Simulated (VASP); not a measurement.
# TeIr2O2 (I4/mmm) in VASP: single point with PBE

Aim: the single point of TeIr2O2 with PBE.

All numbers are computed with VASP 6.6.1; they aren't measurements. Logs are shortened: lines on timing, memory, paths and dates and some standing lists are left out, and cuts for length are marked.

### Step 1. The cell of the first run

The structure is tetragonal, space group I4/mmm (No. 139). The conventional cell has a = 3.529 Å, b = 3.529 Å, c = 11.155 Å, α = 90.00°, β = 90.00°, γ = 90.00°. Te (site symmetry 4/mmm) has 10 Ir at 3.08 to 3.77 Å and 8 O at 3.30 Å and 4 Te at 3.53 Å within 4.1 Å. Within 2.7 Å of O (site symmetry -4m2) lie 4 Ir at 2.02 Å and 4 O at 2.50 Å. Ir (site symmetry 4mm) has 4 O at 2.02 Å within 2.7 Å.

### Step 2. Single point, PBE

Contents of INCAR:

```
PREC = Accurate
ENCUT = 600
EDIFF = 1E-6
ISMEAR = 0
SIGMA = 0.0161
LREAL = F
LASPH = T
NELM = 120
ALGO = Normal
ISIF = 2
LWAVE = F
LCHARG = T
GGA = PE
LELF = T
LVHAR = T
NBANDS = 26
GGA_COMPAT = F
```

Contents of KPOINTS:

```
Automatic mesh
0
Gamma
  5 5 5
```

Contents of POSCAR:

```
TeIr2O2
1.0
    0.0000000000      3.5287810000      0.0000000000
    3.5287810000      0.0000000000      0.0000000000
    1.7643900000      1.7643900000     -5.5777480000
Te O Ir
1 2 2
Direct
    0.0000000000      0.0000000000      0.0000000000
    0.2500000000      0.7500000000      0.5000000000
    0.7500000000      0.2500000000      0.5000000000
    0.3383900000      0.3383900000      0.3232200000
    0.6616100000      0.6616100000      0.6767800000
```

Potentials or basis: VASP PAW PBE potentials, release 64 (Te, O, Ir).

The run is started by

```sh
cat potpaw_PBE.64/Te/POTCAR potpaw_PBE.64/O/POTCAR potpaw_PBE.64/Ir/POTCAR > POTCAR
mpirun -np 1 vasp_std > vasp.out
```

OUTCAR:

```text
PREC = Accurate
   ENCUT = 600
   EDIFF = 1E-6
   ISMEAR = 0
   LREAL = F
   LASPH = T
   NELM = 120
   ISIF = 2
   GGA = PE

 ion  position               nearest neighbor table
   1  0.000  0.000  0.000-   4 3.08   5 3.08   5 3.08   5 3.08   4 3.08   4 3.08   5 3.08   4 3.08

   2  0.250  0.750  0.500-   4 2.02   5 2.02   4 2.02   5 2.02
   3  0.750  0.250  0.500-   4 2.02   5 2.02   4 2.02   5 2.02
   4  0.338  0.338  0.323-   2 2.02   3 2.02   2 2.02   3 2.02   1 3.08   1 3.08   1 3.08   1 3.08
                             5 3.18   5 3.18   5 3.18   5 3.18
   5  0.662  0.662  0.677-   2 2.02   3 2.02   2 2.02   3 2.02   1 3.08   1 3.08   1 3.08   1 3.08
                             4 3.18   4 3.18   4 3.18   4 3.18

  LATTYP: Found a body centered tetragonal cell.
 ALAT       =     3.5287810000
 C/A-ratio  =     3.1612888417

  Lattice vectors:

 A1 = (  -1.7643900000,   1.7643910000,   5.5777480000)
 A2 = (   1.7643910000,  -1.7643900000,   5.5777480000)
 A3 = (   1.7643900000,   1.7643900000,  -5.5777480000)

Analysis of symmetry for initial positions (statically):
=====================================================================
 Subroutine PRICEL returns:
 Original cell was already a primitive cell.

 Routine SETGRP: Setting up the symmetry group for a
 body centered tetragonal supercell.

 Subroutine GETGRP returns: Found 16 space group operations
 (whereof 16 operations were pure point group operations)
 out of a pool of 16 trial point group operations.

The static configuration has the point symmetry D_4h.

Analysis of symmetry for dynamics (positions and initial velocities):
=====================================================================
 Subroutine PRICEL returns:
 Original cell was already a primitive cell.

 Routine SETGRP: Setting up the symmetry group for a
 body centered tetragonal supercell.

 Subroutine GETGRP returns: Found 16 space group operations
 (whereof 16 operations were pure point group operations)
 out of a pool of 16 trial point group operations.

The dynamic configuration has the point symmetry D_4h.

 Subroutine INISYM returns: Found 16 space group operations
 (whereof 16 operations are pure point group operations),
 and found     1 'primitive' translations

----------------------------------------------------------------------------------------

                                     Primitive cell

  volume of cell :      69.4558

  direct lattice vectors                    reciprocal lattice vectors
     0.000000000  3.528781000  0.000000000     0.000000000  0.283383979  0.089641887
     3.528781000  0.000000000  0.000000000     0.283383979  0.000000000  0.089641887
     1.764390000  1.764390000 -5.577748000     0.000000000  0.000000000 -0.179283826

  length of vectors
     3.528781000  3.528781000  6.110435082     0.297224069  0.297224069  0.179283826

  position of ions in fractional coordinates (direct lattice)
     0.000000000  0.000000000  0.000000000
     0.250000000  0.750000000  0.500000000
     0.750000000  0.250000000  0.500000000
     0.338390000  0.338390000  0.323220000
     0.661610000  0.661610000  0.676780000

  ion indices of the primitive-cell ions
   primitive index   ion index
                 1           1
                 2           2
                 3           3
                 4           4
                 5           5

----------------------------------------------------------------------------------------

 KPOINTS: Automatic mesh

Automatic generation of k-mesh.
 Grid dimensions read from file:
 generate k-points for:    5    5    5

 Generating k-lattice:

  Cartesian coordinates                     Fractional coordinates (reciprocal lattice)
     0.000000000  0.056676796  0.017928377     0.200000000  0.000000000  0.000000000
     0.056676796  0.000000000  0.017928377     0.000000000  0.200000000  0.000000000
     0.000000000  0.000000000 -0.035856765     0.000000000  0.000000000  0.200000000

  Length of vectors
     0.059444814  0.059444814  0.035856765

  Shift w.r.t. Gamma in fractional coordinates (k-lattice)
     0.000000000  0.000000000  0.000000000

 Subroutine IBZKPT returns following result:
 ===========================================

 Found     18 irreducible k-points:

 Following reciprocal coordinates:
            Coordinates               Weight
  0.000000  0.000000  0.000000      1.000000
  0.200000  0.000000  0.000000      8.000000
  0.400000  0.000000  0.000000      8.000000
  0.200000  0.200000  0.000000      8.000000
  0.400000  0.200000  0.000000     16.000000
 -0.400000  0.200000  0.000000     16.000000
[... 10 lines left out ...]
  0.000000  0.000000  0.400000      2.000000
 -0.200000  0.000000  0.400000      4.000000
   k-points           NKPTS =     18   k-points in BZ     NKDIM =     18   number of bands    NBANDS=     26
   number of dos      NEDOS =    301   number of ions     NIONS =      5
   total plane-waves  NPLWV =  39200
   dimension x,y,z NGX =    28 NGY =   28 NGZ =   50
   dimension x,y,z NGXF=    56 NGYF=   56 NGZF=  100
   ions per type =               1   2   2
   NGX,Y,Z   is equivalent  to a cutoff of  13.19, 13.19, 13.60 a.u.
   NGXF,Y,Z  is equivalent  to a cutoff of  26.38, 26.38, 27.21 a.u.
 SYSTEM =  unknown system
   PREC   = accura    normal or accurate (medium, high low for compatibility)
   ISTART =      0    job   : 0-new  1-cont  2-samecut
   ICHARG =      2    charge: 1-file 2-atom 10-const
   ISPIN  =      1    spin polarized calculation?
   LNONCOLLINEAR =      F non collinear calculations
   LSORBIT =      F    spin-orbit coupling
   LASPH  =      T    aspherical Exc in radial PAW
   ENCUT  =  600.0 eV  44.10 Ry    6.64 a.u.   7.05  7.05 12.20*2*pi/ulx,y,z
   NELM   =    120;   NELMIN=  2; NELMDL= -5     # of ELM steps
   EDIFF  = 0.1E-05   stopping-criterion for ELM
   LREAL  =      F    real-space projection
   EDIFFG = 0.1E-04   stopping-criterion for IOM
   NSW    =      0    number of steps for IOM
   IBRION =     -1    ionic relax: 0-MD 1-quasi-New 2-CG
   NFREE  =      0    steps in history (QN), initial steepest desc. (CG)
   ISIF   =      2    stress and relaxation
   ISYM   =      2    0-nonsym 1-usesym 2-fastsym
   POTIM  = 0.5000    time-step for ionic-motion
   TEBEG  =    0.0;   TEEND  =   0.0 temperature during run
   PSTRESS=    0.0 pullay stress
   NELECT =      36.0000    total number of electrons
   NUPDOWN=      -1.0000    fix difference up-down
   EMIN   =  10.00;   EMAX   =-10.00  energy-range for DOS
   EFERMI =   0.00;   METHOD = LEGACY
   ISMEAR =     0;   SIGMA  =   0.02  broadening in eV -4-tet -1-fermi 0-gaus
   EFERMI_NEDOS =   21; number of points for ismear=-14 and -15
   IALGO  =     38    algorithm
   IMIX   =      4    mixing-type and parameters
     AMIX     =   0.40;   BMIX     =  1.00
     AMIX_MAG =   1.60;   BMIX_MAG =  1.00
  volume/ion in A,a.u.               =      13.89        93.74
  Fermi-wavevector in a.u.,A,eV,Ry     =   1.315042  2.485069 23.529031  1.729335
  Thomas-Fermi vector in A             =   2.445252
   LORBIT       =      0    0 simple, 1 ext, 2 COOP (PROOUT), +10 PAW based schemes
   GGA     = PE    functional components
   LHFCALC =     F    Hartree Fock is set to
   AEXX    =    0.0000 exact exchange contribution
   IVDW    =     0    specifies the selected vdW correction
   LEPSILON=     F    determine dielectric tensor
   LRPA    =     F    only Hartree local field effects (RPA)
 non-spin polarized calculation
 Gauss-broadening in eV      SIGMA  =   0.02
  energy-cutoff  :      600.00
  volume of cell :       69.46
 maximum number of plane-waves:      2327
   NGX = 15   NGY = 15   NGZ = 25

 number of electron      35.9999998 magnetization

 Free energy of the ion-electron system (eV)
  ---------------------------------------------------
  ext. energy  EPLUGINS =         0.00000000
  ---------------------------------------------------
  free energy    TOTEN  =       -27.52388057 eV

  energy without entropy =      -27.52335968  energy(sigma->0) =      -27.52362012

 E-fermi :   9.1170     XC(G=0): -12.1808

 val. band max:        9.1031389760   @ k =   0.4000   0.0000   0.2000
 cond. band min:       9.1274432392   @ k =  -0.2000  -0.4000   0.2000
 fundamental gap:      0.0243042633
 Fermi energy:         9.1170434569

 k-point     1 :       0.0000    0.0000    0.0000
  band No.  band energies     occupation
      1     -13.2845      2.00000
      2     -11.6787      2.00000
      3      -3.7515      2.00000
      4      -0.7771      2.00000
      5      -0.3272      2.00000
      6      -0.3272      2.00000
[... 18 lines left out ...]
     25      15.1502      0.00000
     26      16.3081      0.00000

 k-point     2 :       0.2000    0.0000    0.0000
  band No.  band energies     occupation
      1     -13.0831      2.00000
      2     -11.7735      2.00000
      3      -3.5447      2.00000
      4      -0.2429      2.00000
      5      -0.1709      2.00000
      6      -0.1043      2.00000
[... 18 lines left out ...]
     25      14.9701      0.00000
     26      17.1174      0.00000

 k-point     3 :       0.4000    0.0000    0.0000
  band No.  band energies     occupation
      1     -12.5990      2.00000
      2     -12.0928      2.00000
      3      -2.9915      2.00000
      4       0.3168      2.00000
      5       0.3957      2.00000
      6       0.7138      2.00000
[... 398 lines left out ...]
 k-point    17 :       0.0000    0.0000    0.4000
  band No.  band energies     occupation
      1     -13.2701      2.00000
      2     -11.6792      2.00000
      3      -4.1605      2.00000
      4      -0.3420      2.00000
      5      -0.3420      2.00000
      6       0.3689      2.00000
[... 18 lines left out ...]
     25      15.6633      0.00000
     26      16.9924      0.00000

 k-point    18 :      -0.2000    0.0000    0.4000
  band No.  band energies     occupation
      1     -13.0719      2.00000
      2     -11.7742      2.00000
      3      -3.8381      2.00000
      4      -0.1842      2.00000
      5      -0.1217      2.00000
      6       0.7404      2.00000
[... 18 lines left out ...]
     25      16.5245      0.00000
     26      17.6949      0.00000

------------------------ aborting loop because EDIFF is reached ----------------------------------------

  FORCE on cell =-STRESS in cart. coord.  units (eV):
  Direction    XX          YY          ZZ          XY          YZ          ZX
  --------------------------------------------------------------------------------------
  -------------------------------------------------------------------------------------
  Total       12.9994418     12.9994418      7.9772111      0.0000000      0.0000007      0.0000007
  in kB      299.8658338    299.8658338    184.0150585      0.0000000      0.0000165      0.0000165
  external PRESSURE =     261.2489087 kB  Pullay stress =       0.0000000 kB

 VOLUME and BASIS-vectors are now :
 -----------------------------------------------------------------------------
  energy-cutoff  :      600.00
  volume of cell :       69.46
      direct lattice vectors                 reciprocal lattice vectors
     0.000000000  3.528781000  0.000000000     0.000000000  0.283383979  0.089641887
     3.528781000  0.000000000  0.000000000     0.283383979  0.000000000  0.089641887
     1.764390000  1.764390000 -5.577748000     0.000000000  0.000000000 -0.179283826

 POSITION                                       TOTAL-FORCE (eV/Angst)
 -----------------------------------------------------------------------------------
      0.00000      0.00000      0.00000         0.000000      0.000000      0.000000
      3.52878      1.76439     -2.78887        -0.000000     -0.000000      0.000000
      1.76439      3.52878     -2.78887         0.000000     -0.000000      0.000000
      1.76439      1.76439     -1.80284         0.000000      0.000000      4.863126
      3.52878      3.52878     -3.77491        -0.000000     -0.000000     -4.863126
 -----------------------------------------------------------------------------------
    total drift:                                0.000000      0.000000     -0.000000

  FREE ENERGIE OF THE ION-ELECTRON SYSTEM (eV)
  ---------------------------------------------------
  free  energy   TOTEN  =       -27.5238805711 eV

  energy  without entropy=      -27.5233596769  energy(sigma->0) =      -27.52362012
```

Run time: 45 s. Hardware: 1 thread of Intel Xeon 8481C, shared host; peak memory 0.21 GiB.

Results:

- Free energy: -27.5239 eV
- Pressure: 26.1 GPa
- Largest force: 4.863 eV/Å
- Band gap on the k mesh: zero (bands 18 and 19 overlap by 0.79 eV)

Forces in eV/Å, atoms in the order of the input:
```
Te   0.000  0.000  0.000
O    0.000  0.000  0.000
O    0.000  0.000  0.000
Ir   0.000  0.000  4.863
Ir   0.000  0.000 -4.863
```

Stress tensor (GPa, compression positive):
```
29.99  0.00  0.00
 0.00 29.99  0.00
 0.00  0.00 18.40
```

Levels at points of the mesh, in eV from the Fermi level:
```tsv
k point	band 16	band 17	band 18	band 19	band 20	band 21
(0.00, 0.00, 0.00)	-0.96	-0.64	0.47	0.47	1.91	1.96
```

Caveat: the k points lie up to 0.37 Å⁻¹ apart, too coarse for converged energies and pressures of a metal; spin-orbit coupling is left out, which moves the levels of the heavy elements; forces of over 1 eV/Å act on the atoms, so gaps and moduli don't describe the material at rest.

The gap in the log of VASP goes by the Fermi energy; the results here count the filled bands.